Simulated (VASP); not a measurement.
# GeS (Pnma) in VASP: single point with r2SCAN

Aim: the single point of GeS with r2SCAN.

Everything below comes from runs of VASP 6.6.1. Logs are shortened: lines on timing, memory, paths and dates and some standing lists are left out, and cuts for length are marked.

## 1. The cell of the first run

It takes space group Pnma (No. 62, orthorhombic). The conventional cell has a = 10.608 Å, b = 3.608 Å, c = 4.422 Å, α = 90.00°, β = 90.00°, γ = 90.00°. Ge (site symmetry m) has 3 S at 2.42 to 2.44 Å within 3.2 Å. Within 3.2 Å of S (site symmetry m) lie 3 Ge at 2.42 to 2.44 Å.

## 2. Single point, r2SCAN

Contents of POSCAR:

```
GeS
1.0
   10.6078062897      0.0000000000      0.0000000000
    0.0000000000      3.6081034440      0.0000000000
    0.0000000000      0.0000000000      4.4223353053
Ge S
4 4
Direct
    0.1250788523      0.2500000000      0.1282278075
    0.3749211477      0.7500000000      0.6282278075
    0.6250788523      0.2500000000      0.3717721925
    0.8749211477      0.7500000000      0.8717721925
    0.8472275837      0.2500000000      0.5118733852
    0.6527724163      0.7500000000      0.0118733852
    0.3472275837      0.2500000000      0.9881266148
    0.1527724163      0.7500000000      0.4881266148
```

Contents of INCAR.step1:

```
PREC = Accurate
ENCUT = 550
ISMEAR = 0
SIGMA = 0.01
LREAL = False
LASPH = True
NELM = 120
NBANDS = 50
GGA = PE
ALGO = Normal
EDIFF = 1E-5
LWAVE = True
LCHARG = False
GGA_COMPAT = False
```

Contents of INCAR.step2:

```
PREC = Accurate
ENCUT = 550
EDIFF = 1E-6
ISMEAR = 0
SIGMA = 0.01
LREAL = False
LASPH = True
NELM = 120
ALGO = Normal
ISIF = 2
LWAVE = False
LCHARG = True
METAGGA = R2SCAN
LMIXTAU = True
LELF = True
LVHAR = True
NBANDS = 50
ISTART = 1
GGA_COMPAT = False
```

Contents of KPOINTS:

```
Automatic mesh
0
Gamma
  4 8 6
```

Potentials or basis: VASP PAW PBE potentials, release 64 (Ge_d, S).

Run with:

```console
cat potpaw_PBE.64/Ge_d/POTCAR potpaw_PBE.64/S/POTCAR > POTCAR
cp INCAR.step1 INCAR
mpirun -np 1 vasp_std > vasp.out
cp INCAR.step2 INCAR
mpirun -np 1 vasp_std > vasp.out
```

OUTCAR:

```text
PREC = Accurate
   ENCUT = 550
   EDIFF = 1E-6
   ISMEAR = 0
   LREAL = False
   LASPH = True
   NELM = 120
   ISIF = 2
   METAGGA = R2SCAN
   ISTART = 1

 ion  position               nearest neighbor table
   1  0.125  0.250  0.128-   8 2.42   8 2.42   7 2.44
   2  0.375  0.750  0.628-   7 2.42   7 2.42   8 2.44
   3  0.625  0.250  0.372-   6 2.42   6 2.42   5 2.44
   4  0.875  0.750  0.872-   5 2.42   5 2.42   6 2.44
   5  0.847  0.250  0.512-   4 2.42   4 2.42   3 2.44
   6  0.653  0.750  0.012-   3 2.42   3 2.42   4 2.44
   7  0.347  0.250  0.988-   2 2.42   2 2.42   1 2.44
   8  0.153  0.750  0.488-   1 2.42   1 2.42   2 2.44

  LATTYP: Found a simple orthorhombic cell.
 ALAT       =     3.6081034440
 B/A-ratio  =     1.2256675492
 C/A-ratio  =     2.9399950568

  Lattice vectors:

 A1 = (   0.0000000000,   3.6081034440,   0.0000000000)
 A2 = (   0.0000000000,   0.0000000000,   4.4223353053)
 A3 = (  10.6078062897,   0.0000000000,   0.0000000000)

Analysis of symmetry for initial positions (statically):
=====================================================================
 Subroutine PRICEL returns:
 Original cell was already a primitive cell.

 Routine SETGRP: Setting up the symmetry group for a
 simple orthorhombic supercell.

 Subroutine GETGRP returns: Found  8 space group operations
 (whereof  2 operations were pure point group operations)
 out of a pool of  8 trial point group operations.

The static configuration has the point symmetry S_2 .
 The point group associated with its full space group is D_2h.

Analysis of symmetry for dynamics (positions and initial velocities):
=====================================================================
 Subroutine PRICEL returns:
 Original cell was already a primitive cell.

 Routine SETGRP: Setting up the symmetry group for a
 simple orthorhombic supercell.

 Subroutine GETGRP returns: Found  8 space group operations
 (whereof  2 operations were pure point group operations)
 out of a pool of  8 trial point group operations.

The dynamic configuration has the point symmetry S_2 .
 The point group associated with its full space group is D_2h.

 Subroutine INISYM returns: Found  8 space group operations
 (whereof  2 operations are pure point group operations),
 and found     1 'primitive' translations

----------------------------------------------------------------------------------------

                                     Primitive cell

  volume of cell :     169.2607

  direct lattice vectors                    reciprocal lattice vectors
    10.607806290  0.000000000  0.000000000     0.094270198  0.000000000  0.000000000
     0.000000000  3.608103444  0.000000000     0.000000000  0.277153916  0.000000000
     0.000000000  0.000000000  4.422335305     0.000000000  0.000000000  0.226124871

  length of vectors
    10.607806290  3.608103444  4.422335305     0.094270198  0.277153916  0.226124871

  position of ions in fractional coordinates (direct lattice)
     0.125078852  0.250000000  0.128227807
     0.374921148  0.750000000  0.628227807
     0.625078852  0.250000000  0.371772193
     0.874921148  0.750000000  0.871772193
     0.847227584  0.250000000  0.511873385
     0.652772416  0.750000000  0.011873385
     0.347227584  0.250000000  0.988126615
     0.152772416  0.750000000  0.488126615

  ion indices of the primitive-cell ions
   primitive index   ion index
                 1           1
                 2           2
                 3           3
                 4           4
                 5           5
                 6           6
                 7           7
                 8           8

----------------------------------------------------------------------------------------

 KPOINTS: Automatic mesh

Automatic generation of k-mesh.
 Grid dimensions read from file:
 generate k-points for:    4    8    6

 Generating k-lattice:

  Cartesian coordinates                     Fractional coordinates (reciprocal lattice)
     0.023567550  0.000000000  0.000000000     0.250000000  0.000000000  0.000000000
     0.000000000  0.034644240  0.000000000     0.000000000  0.125000000  0.000000000
     0.000000000  0.000000000  0.037687478     0.000000000  0.000000000  0.166666667

  Length of vectors
     0.023567550  0.034644240  0.037687478

  Shift w.r.t. Gamma in fractional coordinates (k-lattice)
     0.000000000  0.000000000  0.000000000

 Subroutine IBZKPT returns following result:
 ===========================================

 Found     60 irreducible k-points:

 Following reciprocal coordinates:
            Coordinates               Weight
  0.000000  0.000000  0.000000      1.000000
  0.250000  0.000000  0.000000      2.000000
  0.500000  0.000000  0.000000      1.000000
  0.000000  0.125000  0.000000      2.000000
  0.250000  0.125000  0.000000      4.000000
  0.500000  0.125000  0.000000      2.000000
[... 16 lines left out ...]
  0.250000  0.250000  0.166667      8.000000
  0.500000  0.250000  0.166667      4.000000
 [... further k-points ...]
   k-points           NKPTS =     60   k-points in BZ     NKDIM =     60   number of bands    NBANDS=     50
   number of dos      NEDOS =    301   number of ions     NIONS =      8
   total plane-waves  NPLWV =  84672
   dimension x,y,z NGX =    84 NGY =   28 NGZ =   36
   dimension x,y,z NGXF=   168 NGYF=   56 NGZF=   72
   ions per type =               4   4
   NGX,Y,Z   is equivalent  to a cutoff of  13.16, 12.90, 13.53 a.u.
   NGXF,Y,Z  is equivalent  to a cutoff of  26.33, 25.80, 27.07 a.u.
 SYSTEM =  unknown system
   PREC   = accura    normal or accurate (medium, high low for compatibility)
   ISTART =      1    job   : 0-new  1-cont  2-samecut
   ICHARG =      0    charge: 1-file 2-atom 10-const
   ISPIN  =      1    spin polarized calculation?
   LNONCOLLINEAR =      F non collinear calculations
   LSORBIT =      F    spin-orbit coupling
   LASPH  =      T    aspherical Exc in radial PAW
   ENCUT  =  550.0 eV  40.42 Ry    6.36 a.u.  20.28  6.90  8.46*2*pi/ulx,y,z
   NELM   =    120;   NELMIN=  2; NELMDL=  0     # of ELM steps
   EDIFF  = 0.1E-05   stopping-criterion for ELM
   LREAL  =      F    real-space projection
   EDIFFG = 0.1E-04   stopping-criterion for IOM
   NSW    =      0    number of steps for IOM
   IBRION =     -1    ionic relax: 0-MD 1-quasi-New 2-CG
   NFREE  =      0    steps in history (QN), initial steepest desc. (CG)
   ISIF   =      2    stress and relaxation
   ISYM   =      2    0-nonsym 1-usesym 2-fastsym
   POTIM  = 0.5000    time-step for ionic-motion
   TEBEG  =    0.0;   TEEND  =   0.0 temperature during run
   PSTRESS=    0.0 pullay stress
   NELECT =      80.0000    total number of electrons
   NUPDOWN=      -1.0000    fix difference up-down
   EMIN   =  10.00;   EMAX   =-10.00  energy-range for DOS
   EFERMI =   0.00;   METHOD = LEGACY
   ISMEAR =     0;   SIGMA  =   0.01  broadening in eV -4-tet -1-fermi 0-gaus
   EFERMI_NEDOS =   21; number of points for ismear=-14 and -15
   IALGO  =     38    algorithm
   IMIX   =      4    mixing-type and parameters
     AMIX     =   0.40;   BMIX     =  1.00
     AMIX_MAG =   1.60;   BMIX_MAG =  1.00
  volume/ion in A,a.u.               =      21.16       142.78
  Fermi-wavevector in a.u.,A,eV,Ry     =   1.275223  2.409822 22.125703  1.626193
  Thomas-Fermi vector in A             =   2.407947
   LORBIT       =      0    0 simple, 1 ext, 2 COOP (PROOUT), +10 PAW based schemes
   METAGGA = R2SCAN    functional components
   LHFCALC =     F    Hartree Fock is set to
   AEXX    =    0.0000 exact exchange contribution
   IVDW    =     0    specifies the selected vdW correction
   LEPSILON=     F    determine dielectric tensor
   LRPA    =     F    only Hartree local field effects (RPA)
 non-spin polarized calculation
 Gauss-broadening in eV      SIGMA  =   0.01
  energy-cutoff  :      550.00
  volume of cell :      169.26
 maximum number of plane-waves:      5004
 NGX is ok and might be reduce to    84

 number of electron      80.0000000 magnetization

 Free energy of the ion-electron system (eV)
  ---------------------------------------------------
  ext. energy  EPLUGINS =         0.00000000
  ---------------------------------------------------
  free energy    TOTEN  =       -89.57814175 eV

  energy without entropy =      -89.57814175  energy(sigma->0) =      -89.57814175

 E-fermi :   4.7816     XC(G=0): -10.6047

 val. band max:        4.6561239165   @ k =   0.0000   0.0000   0.0000
 cond. band min:       5.9543209901   @ k =   0.0000   0.0000   0.0000
 fundamental gap:      1.2981970736
 Fermi energy:         4.7815554495

 k-point     1 :       0.0000    0.0000    0.0000
  band No.  band energies     occupation
      1     -20.5645      2.00000
      2     -20.5608      2.00000
      3     -20.5544      2.00000
      4     -20.5518      2.00000
      5     -20.5499      2.00000
      6     -20.5486      2.00000
[... 42 lines left out ...]
     49      10.4344      0.00000
     50      11.0078      0.00000

 k-point     2 :       0.2500    0.0000    0.0000
  band No.  band energies     occupation
      1     -20.5640      2.00000
      2     -20.5615      2.00000
      3     -20.5539      2.00000
      4     -20.5521      2.00000
      5     -20.5497      2.00000
      6     -20.5489      2.00000
[... 42 lines left out ...]
     49      10.6356      0.00000
     50      10.7266      0.00000

 k-point     3 :       0.5000    0.0000    0.0000
  band No.  band energies     occupation
      1     -20.5629      2.00000
      2     -20.5629      2.00000
      3     -20.5529      2.00000
      4     -20.5529      2.00000
      5     -20.5494      2.00000
      6     -20.5494      2.00000
[... 1102 lines left out ...]
     49       9.4107      0.00000
     50      10.1458      0.00000

 k-point    24 :       0.5000    0.2500    0.1667
  band No.  band energies     occupation
      1     -20.5581      2.00000
      2     -20.5581      2.00000
      3     -20.5544      2.00000
      4     -20.5544      2.00000
      5     -20.5483      2.00000
      6     -20.5483      2.00000
[... 42 lines left out ...]
     49       9.7193      0.00000
     50       9.7193      0.00000

 [... further k-points ...]

------------------------ aborting loop because EDIFF is reached ----------------------------------------

  FORCE on cell =-STRESS in cart. coord.  units (eV):
  Direction    XX          YY          ZZ          XY          YZ          ZX
  --------------------------------------------------------------------------------------
  -------------------------------------------------------------------------------------
  Total        0.7935722      0.7227992      0.9445900      0.0000000     -0.0000000      0.0000000
  in kB        7.5117441      6.8418261      8.9412391      0.0000000     -0.0000000      0.0000000
  external PRESSURE =       7.7649364 kB  Pullay stress =       0.0000000 kB

 VOLUME and BASIS-vectors are now :
 -----------------------------------------------------------------------------
  energy-cutoff  :      550.00
  volume of cell :      169.26
      direct lattice vectors                 reciprocal lattice vectors
    10.607806290  0.000000000  0.000000000     0.094270198  0.000000000  0.000000000
     0.000000000  3.608103444  0.000000000     0.000000000  0.277153916  0.000000000
     0.000000000  0.000000000  4.422335305     0.000000000  0.000000000  0.226124871

 POSITION                                       TOTAL-FORCE (eV/Angst)
 -----------------------------------------------------------------------------------
      1.32681      0.90203      0.56707         0.026622      0.000000      0.024304
      3.97709      2.70608      2.77823        -0.026622      0.000000      0.024304
      6.63072      0.90203      1.64410         0.026622      0.000000     -0.024304
      9.28099      2.70608      3.85527        -0.026622      0.000000     -0.024304
      8.98723      0.90203      2.26368        -0.010166      0.000000      0.011199
      6.92448      2.70608      0.05251         0.010166     -0.000000      0.011199
      3.68332      0.90203      4.36983        -0.010166     -0.000000     -0.011199
      1.62058      2.70608      2.15866         0.010166     -0.000000     -0.011199
 -----------------------------------------------------------------------------------
    total drift:                               -0.000000      0.000000     -0.000000

  FREE ENERGIE OF THE ION-ELECTRON SYSTEM (eV)
  ---------------------------------------------------
  free  energy   TOTEN  =       -89.5781417543 eV

  energy  without entropy=      -89.5781417543  energy(sigma->0) =      -89.57814175
```

Wall time 42 min (1 thread of Oxide Virtual Turin-like, shared host); peak memory 0.53 GiB.

What came out:

```
Free energy            : -89.5781 eV
Pressure               : 0.8 GPa
Largest force          : 0.036 eV/Å
Band gap on the k mesh : 1.30 eV
```

Forces in eV/Å, atoms in the order of the input:
```
Ge   0.027  0.000  0.024
Ge  -0.027  0.000  0.024
Ge   0.027  0.000 -0.024
Ge  -0.027  0.000 -0.024
S   -0.010  0.000  0.011
S    0.010  0.000  0.011
S   -0.010  0.000 -0.011
S    0.010  0.000 -0.011
```

Levels at points of the mesh, in eV from the valence-band top:
```csv
k point,band 36,band 37,band 38,band 39,band 40,band 41,band 42,band 43,band 44,band 45
"(0.00, 0.00, 0.00)",-2.34,-1.94,-1.08,-0.97,0.00,1.30,2.54,2.91,3.24,3.25
"(0.50, 0.00, 0.00)",-2.20,-2.13,-2.13,-0.48,-0.48,2.42,2.42,2.75,2.75,3.90
"(0.00, 0.50, 0.00)",-2.62,-1.77,-1.77,-1.36,-1.36,1.66,1.66,1.75,1.75,2.63
"(0.50, 0.50, 0.00)",-2.82,-1.73,-1.73,-1.73,-1.73,1.93,1.93,1.93,1.93,2.86
"(0.00, 0.00, 0.50)",-2.03,-1.21,-1.21,-0.31,-0.31,2.00,2.00,2.77,2.77,3.18
"(0.50, 0.00, 0.50)",-2.55,-1.05,-1.05,-0.34,-0.34,1.99,1.99,2.59,2.59,3.31
"(0.00, 0.50, 0.50)",-3.96,-2.19,-2.19,-1.52,-1.52,3.30,3.30,3.32,3.32,4.94
"(0.50, 0.50, 0.50)",-4.45,-1.59,-1.59,-1.59,-1.59,3.02,3.02,3.02,3.02,4.81
```

Caveat: the PAW data sets were made with another functional, which shifts forces and pressure a little. A k mesh can miss the band edges.
